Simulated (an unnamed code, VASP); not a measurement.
Two plane-wave programs on ZrS2

```
Zr S
1.0
     3.68895    0.00000    0.00000
    -1.84448    3.19473    0.00000
     0.00000    0.00000    6.65022
Zr S
1 2
Direct
  0.00000 0.00000 0.00000
  0.66667 0.33333 0.78262
  0.33333 0.66667 0.21738
```

Alike in both runs: functional PBE; k mesh 6 × 6 × 3; no spin polarisation.

The unnamed code relaxed the structure, and its values are those at the end. VASP's run is a single point on that final structure, the one shown.

|  | VASP | unnamed code |
| --- | --- | --- |
| version | VASP 6.6.1 | unnamed code |
| potentials or method | VASP PAW PBE potentials, release 64 (Zr_sv, S), cutoff 500 eV | plane waves, PAW |
| occupations | gaussian, width 0.01 eV | fixed |
| valence electrons in the cell | 24 | 24 |

VASP gave:

```
pressure (GPa)                     : 0.0
rms of the force components (eV/Å) : 0.004
```

Problem. Estimate the unnamed code's values.

Solution. Pressure (GPa): 0.0; rms of the force components (eV/Å): 0.000.
